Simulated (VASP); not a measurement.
# C (C2/m) in VASP: notebook

Runs on C. Level: PBE+D3(BJ). Tasks: single point.

Program: VASP 6.6.1. These are calculated values, not measurements. Logs are shortened: lines on timing, memory, paths and dates and some standing lists are left out, and cuts for length are marked.

### Step 1. The cell of the first run

The structure is monoclinic, space group C2/m (No. 12). The conventional cell has a = 4.269 Å, b = 2.465 Å, c = 3.650 Å, α = 90.00°, β = 112.95°, γ = 90.00°. Within 1.8 Å of C (site symmetry m) lie 3 C at 1.37 to 1.54 Å.

### Step 2. Single point, PBE+D3(BJ) (atoms displaced along several vibrational modes)

The input, INCAR:

```
  PREC = Accurate
  ENCUT = 520
  EDIFF = 1E-6
  ISMEAR = 0
  SIGMA = 0.05
  LREAL = F
  LASPH = T
  NELM = 80
  ALGO = Normal
  ISIF = 2
  LWAVE = F
  LCHARG = F
  GGA = PE
  IVDW = 12
  NBANDS = 11
```

The input, KPOINTS:

```
regular mesh
0
Gamma
  15 15 15
```

The input, POSCAR:

```
C
1.0
    1.2324809262      0.7115731945      3.3609366220
   -1.2324809262      0.7115731945      3.3609366220
    0.0000000000     -1.4231463891      3.3609366220
C
2
Direct
    0.1829995212      0.1829995212      0.1408394170
    0.8170004788      0.8170004788      0.8591605830
```

Potentials or basis: VASP PAW PBE potentials, release 64 (C).

On the command line:

```console
> cat potpaw_PBE.64/C/POTCAR > POTCAR
> mpirun -np 1 vasp_std > vasp.out
```

OUTCAR:

```text
PREC = Accurate
   ENCUT = 520
   EDIFF = 1E-6
   ISMEAR = 0
   LREAL = F
   LASPH = T
   NELM = 80
   ISIF = 2
   GGA = PE
   IVDW = 12
 IVDW          = 12

 ion  position               nearest neighbor table
   1  0.183  0.183  0.141-   2 1.37   2 1.37   2 1.54
   2  0.817  0.817  0.859-   1 1.37   1 1.37   1 1.54

  LATTYP: Found a trigonal (rhomboedric) cell.
 ALAT       =     3.6498274783
 COS(alpha) =     0.7719417768

  Lattice vectors:

 A1 = (   1.2324809262,   0.7115731945,   3.3609366220)
 A2 = (  -1.2324809262,   0.7115731945,   3.3609366220)
 A3 = (   0.0000000000,  -1.4231463891,   3.3609366220)

Analysis of symmetry for initial positions (statically):
=====================================================================
 Subroutine PRICEL returns:
 Original cell was already a primitive cell.

 Routine SETGRP: Setting up the symmetry group for a
 trigonal (rhombohedral) supercell.

 Subroutine GETGRP returns: Found  4 space group operations
 (whereof  4 operations were pure point group operations)
 out of a pool of 12 trial point group operations.

The static configuration has the point symmetry C_2h.

Analysis of symmetry for dynamics (positions and initial velocities):
=====================================================================
 Subroutine PRICEL returns:
 Original cell was already a primitive cell.

 Routine SETGRP: Setting up the symmetry group for a
 trigonal (rhombohedral) supercell.

 Subroutine GETGRP returns: Found  4 space group operations
 (whereof  4 operations were pure point group operations)
 out of a pool of 12 trial point group operations.

The dynamic configuration has the point symmetry C_2h.

 Subroutine INISYM returns: Found  4 space group operations
 (whereof  4 operations are pure point group operations),
 and found     1 'primitive' translations

----------------------------------------------------------------------------------------

                                     Primitive cell

  volume of cell :      17.6853

  direct lattice vectors                    reciprocal lattice vectors
     1.232480926  0.711573195  3.360936622     0.405685791  0.234222801  0.099178702
    -1.232480926  0.711573195  3.360936622    -0.405685791  0.234222801  0.099178702
     0.000000000 -1.423146389  3.360936622     0.000000000 -0.468445602  0.099178702

  length of vectors
     3.649827478  3.649827478  3.649827478     0.478829507  0.478829507  0.478829507

  position of ions in fractional coordinates (direct lattice)
     0.182999521  0.182999521  0.140839417
     0.817000479  0.817000479  0.859160583

[... 85 lines left out ...]
   TEBEG  =    0.0;   TEEND  =   0.0 temperature during run
   PSTRESS=    0.0 pullay stress
   NELECT =       8.0000    total number of electrons
   NUPDOWN=      -1.0000    fix difference up-down
   EMIN   =  10.00;   EMAX   =-10.00  energy-range for DOS
   EFERMI =   0.00;   METHOD = LEGACY
   ISMEAR =     0;   SIGMA  =   0.05  broadening in eV -4-tet -1-fermi 0-gaus
   EFERMI_NEDOS =   21; number of points for ismear=-14 and -15
   IALGO  =     38    algorithm
   IMIX   =      4    mixing-type and parameters
     AMIX     =   0.40;   BMIX     =  1.00
     AMIX_MAG =   1.60;   BMIX_MAG =  1.00
  volume/ion in A,a.u.               =       8.84        59.67
  Fermi-wavevector in a.u.,A,eV,Ry     =   1.256708  2.374834 21.487884  1.579315
  Thomas-Fermi vector in A             =   2.390403
   LORBIT       =      0    0 simple, 1 ext, 2 COOP (PROOUT), +10 PAW based schemes
   GGA     = PE    functional components
   LHFCALC =     F    Hartree Fock is set to
   AEXX    =    0.0000 exact exchange contribution
   IVDW    =    12    specifies the selected vdW correction
   LEPSILON=     F    determine dielectric tensor
   LRPA    =     F    only Hartree local field effects (RPA)
 non-spin polarized calculation
 Gauss-broadening in eV      SIGMA  =   0.05
  energy-cutoff  :      520.00
  volume of cell :       17.69
 maximum number of plane-waves:       490
   NGX = 13   NGY = 13   NGZ = 13

 number of electron       8.0000000 magnetization

 Free energy of the ion-electron system (eV)
  ---------------------------------------------------
  ext. energy  EPLUGINS =         0.00000000
  ---------------------------------------------------
  free energy    TOTEN  =       -18.05685673 eV

  energy without entropy =      -18.05685673  energy(sigma->0) =      -18.05685673

 E-fermi :   4.6476     XC(G=0): -10.3066

 val. band max:        4.3977772313   @ k =  -0.2000   0.4000   0.0667
 cond. band min:       4.9633161211   @ k =  -0.1333   0.4667   0.1333
 fundamental gap:      0.5655388898
 Fermi energy:         4.6476344603

 k-point     1 :       0.0000    0.0000    0.0000
  band No.  band energies     occupation
      1     -15.0080      2.00000
      2      -1.9404      2.00000
      3      -0.0700      2.00000
      4       3.5948      2.00000
      5       8.8946      0.00000
      6      10.6926      0.00000
      7      15.4336      0.00000
      8      16.1584      0.00000
      9      17.3557      0.00000
     10      27.2535      0.00000
     11      29.8786      0.00000
[... 309 lines left out ...]
 k-point    24 :       0.2667    0.0667   -0.0000
  band No.  band energies     occupation
      1     -13.6204      2.00000
      2      -3.0006      2.00000
      3      -0.6689      2.00000
      4       0.2952      2.00000
      5      10.9139      0.00000
      6      12.3253      0.00000
      7      12.5699      0.00000
      8      17.6052      0.00000
      9      20.4489      0.00000
     10      23.5208      0.00000
     11      27.8912      0.00000

 [... further k-points ...]

------------------------ aborting loop because EDIFF is reached ----------------------------------------

 Edisp (eV)   -0.31255

 E8    (eV) :    -0.0886

  FORCE on cell =-STRESS in cart. coord.  units (eV):
  Direction    XX          YY          ZZ          XY          YZ          ZX
  --------------------------------------------------------------------------------------
  -------------------------------------------------------------------------------------
  Total       2.25595    -0.27670    -0.02561     0.00000    -0.25601     0.00000
  in kB     204.37539   -25.06726    -2.31988     0.00000   -23.19269     0.00000
  external pressure =       59.00 kB  Pullay stress =        0.00 kB

 VOLUME and BASIS-vectors are now :
 -----------------------------------------------------------------------------
  energy-cutoff  :      520.00
  volume of cell :       17.69
      direct lattice vectors                 reciprocal lattice vectors
     1.232480926  0.711573195  3.360936622     0.405685791  0.234222801  0.099178702
    -1.232480926  0.711573195  3.360936622    -0.405685791  0.234222801  0.099178702
     0.000000000 -1.423146389  3.360936622     0.000000000 -0.468445602  0.099178702

 POSITION                                       TOTAL-FORCE (eV/Angst)
 -----------------------------------------------------------------------------------
      0.00000      0.06000      1.70345         0.000000     -5.477070     -0.709523
      0.00000     -0.06000      8.37936         0.000000      5.477070      0.709523
 -----------------------------------------------------------------------------------
    total drift:                                0.000000     -0.000000      0.000000

  FREE ENERGIE OF THE ION-ELECTRON SYSTEM (eV)
  ---------------------------------------------------
  free  energy   TOTEN  =       -18.3694083647 eV

  energy  without entropy=      -18.3694083647  energy(sigma->0) =      -18.36940836
```

It took 2.1 min on 1 thread of Intel Xeon Platinum 8488C (Sapphire Rapids), shared host; peak memory 0.27 GiB.

What came out:

| Quantity | Value |
| --- | --- |
| Free energy | -18.3694 eV |
| Pressure | 5.9 GPa |
| Largest force | 5.523 eV/Å |
| Dispersion energy per atom | -0.156 eV |

Forces on the atoms (eV/Å):
```
C    0.000 -5.477 -0.710
C    0.000  5.477  0.710
```

Caveat: the cell differs from its parent crystal (atoms displaced along several vibrational modes); the stress differs along the axes, from -3 to 20 GPa; forces of over 1 eV/Å act on the atoms, so gaps and moduli don't describe the material at rest.

### Step 3. Single point, PBE+D3(BJ) (atoms displaced along several vibrational modes)

The input, INCAR:

```
ALGO     = Normal         # electronic algorithm
EDIFF    = 1E-6           # SCF threshold, eV
ENCUT    = 520            # plane-wave cutoff, eV
GGA      = PE             # functional
ISIF     = 2              # what is computed and relaxed
ISMEAR   = 0              # smearing method
IVDW     = 12             # dispersion correction
LASPH    = T              # aspherical terms in the spheres
LCHARG   = T              # write CHGCAR
LELF     = T              # ELF
LREAL    = F              # projectors in reciprocal space
LVHAR    = T            
LWAVE    = F              # write WAVECAR
NBANDS   = 11             # bands
NELM     = 80             # most SCF steps
PREC     = Accurate       # precision mode
SIGMA    = 0.05           # smearing width, eV
```

The input, KPOINTS:

```
k-points
0
Gamma
  15 15 15
```

The input, POSCAR:

```
C
1.0
    1.2324809262      0.7115731945      3.3609366220
   -1.2324809262      0.7115731945      3.3609366220
    0.0000000000     -1.4231463891      3.3609366220
C
2
Direct
    0.1712717667      0.1712717667      0.1501917146
    0.8287282333      0.8287282333      0.8498082854
```

Potentials or basis: VASP PAW PBE potentials, release 64 (C).

On the command line:

```console
> cat potpaw_PBE.64/C/POTCAR > POTCAR
> mpirun -np 1 vasp_std > vasp.out
```

Run time: 2.2 min. Hardware: 1 thread of Intel Xeon Platinum 8488C (Sapphire Rapids), shared host; peak memory 0.27 GiB.

Results (log left out):

```
Free energy                : -18.6245 eV
Pressure                   : 1.8 GPa
Largest force              : 3.077 eV/Å
Dispersion energy per atom : -0.156 eV
```

Forces on the atoms (eV/Å):
```
C    0.000 -2.979  0.771
C    0.000  2.979 -0.771
```

Stress tensor (GPa, compression positive):
```
 8.77  0.00  0.00
 0.00 -2.89  1.32
 0.00  1.32 -0.43
```

Caveat: the cell differs from its parent crystal (atoms displaced along several vibrational modes); the stress differs along the axes, from -3 to 9 GPa; forces of over 1 eV/Å act on the atoms, so gaps and moduli don't describe the material at rest.

### Step 4. Single point, PBE+D3(BJ) (atoms displaced along several vibrational modes)

The input, INCAR:

```
PREC = Accurate ; ENCUT = 520
EDIFF = 1E-6 ; ISMEAR = 0
SIGMA = 0.05 ; LREAL = False
LASPH = True ; NELM = 60
ALGO = Normal ; ISIF = 2
LWAVE = False ; LCHARG = False
GGA = PE ; IVDW = 12
NBANDS = 11
```

The input, KPOINTS:

```
regular mesh
0
Gamma
  15 15 15
```

The input, POSCAR:

```
C
1.0
    1.2324809262      0.7115731945      3.3609366220
   -1.2324809262      0.7115731945      3.3609366220
    0.0000000000     -1.4231463891      3.3609366220
C
2
Direct
    0.1606869832      0.1606869832      0.1501469571
    0.8393130168      0.8393130168      0.8498530429
```

On the command line:

```console
> cat potpaw_PBE.64/C/POTCAR > POTCAR
> mpirun -np 1 vasp_std > vasp.out
```

Run time: 2.1 min. Hardware: 1 thread of Intel Xeon Platinum 8488C (Sapphire Rapids), shared host; peak memory 0.27 GiB.

The run converged. Its results:

| Item | Value |
| --- | --- |
| Free energy | -18.4149 eV |
| Pressure | -1.3 GPa |
| Largest force | 3.442 eV/Å |
| Dispersion energy per atom | -0.156 eV |

Forces in eV/Å, atoms in the order of the input:
```
C    0.000 -1.457  3.118
C    0.000  1.457 -3.118
```

Stress tensor (GPa, compression positive):
```
 3.70  0.00  0.00
 0.00 -1.37  2.50
 0.00  2.50 -6.27
```

Caveat: the cell differs from its parent crystal (atoms displaced along several vibrational modes); the stress differs along the axes, from -6 to 4 GPa; forces of over 1 eV/Å act on the atoms, so gaps and moduli don't describe the material at rest.

### Step 5. Single point, PBE+D3(BJ) (atoms displaced along several vibrational modes)

The input, INCAR:

```
ALGO     = Normal         # electronic algorithm
EDIFF    = 1E-7           # SCF threshold, eV
ENCUT    = 520            # plane-wave cutoff, eV
GGA      = PE             # functional
ISIF     = 2              # what is computed and relaxed
ISMEAR   = 0              # smearing method
IVDW     = 12             # dispersion correction
LASPH    = True           # aspherical terms in the spheres
LCHARG   = False          # write CHGCAR
LREAL    = False          # projectors in reciprocal space
LWAVE    = False          # write WAVECAR
NBANDS   = 11             # bands
NELM     = 60             # most SCF steps
PREC     = Accurate       # precision mode
SIGMA    = 0.05           # smearing width, eV
```

The input, KPOINTS:

```
k-points
0
Gamma
  15 15 15
```

The input, POSCAR:

```
C
1.0
    1.2324809262      0.7115731945      3.3609366220
   -1.2324809262      0.7115731945      3.3609366220
    0.0000000000     -1.4231463891      3.3609366220
C
2
Direct
    0.1607665802      0.1607665802      0.1923866583
    0.8392334198      0.8392334198      0.8076133417
```

On the command line:

```console
> cat potpaw_PBE.64/C/POTCAR > POTCAR
> mpirun -np 1 vasp_std > vasp.out
```

Wall time 3.4 min (1 thread of Intel Xeon Platinum 8259CL at 2.50GHz (Skylake/Cascade Lake), shared host); peak memory 0.27 GiB.

Results (log left out):

| Quantity | Value |
| --- | --- |
| Free energy | -18.4321 eV |
| Pressure | 3.9 GPa |
| Largest force | 5.478 eV/Å |
| Dispersion energy per atom | -0.156 eV |

Forces on the atoms (eV/Å):
```
C    0.000  5.275 -1.478
C    0.000 -5.275  1.478
```

Stress tensor (GPa, compression positive):
```
-3.81  0.00  0.00
 0.00 16.66  4.48
 0.00  4.48 -1.06
```

Caveat: the cell differs from its parent crystal (atoms displaced along several vibrational modes); the stress differs along the axes, from -4 to 17 GPa; forces of over 1 eV/Å act on the atoms, so gaps and moduli don't describe the material at rest.

### Step 6. The runs side by side

| cell | pressure (GPa) | largest force (eV/Å) |
| --- | --- | --- |
| as given, atomic positions A | 5.9 | 5.52 |
| as given, atomic positions B | 1.8 | 3.08 |
| as given, atomic positions C | -1.3 | 3.44 |
| as given, atomic positions D | 3.9 | 5.48 |

Alike in all rows: task single point; level PBE+D3(BJ); potentials or basis VASP PAW PBE potentials, release 64 (C); no spin polarisation; k mesh 15 × 15 × 15; cutoff (eV) 520; smearing gaussian 0.05 eV.

Caveats: forces of over 1 eV/Å act on the atoms, so gaps and moduli don't describe the material at rest; the stress differs along the axes, from -3 to 20 GPa (at least some runs); the stress differs along the axes, from -3 to 9 GPa (at least some runs); the stress differs along the axes, from -6 to 4 GPa (at least some runs); the stress differs along the axes, from -4 to 17 GPa (at least some runs).

Total energies depend on the potentials used, so only differences within one code and one set of settings carry meaning.
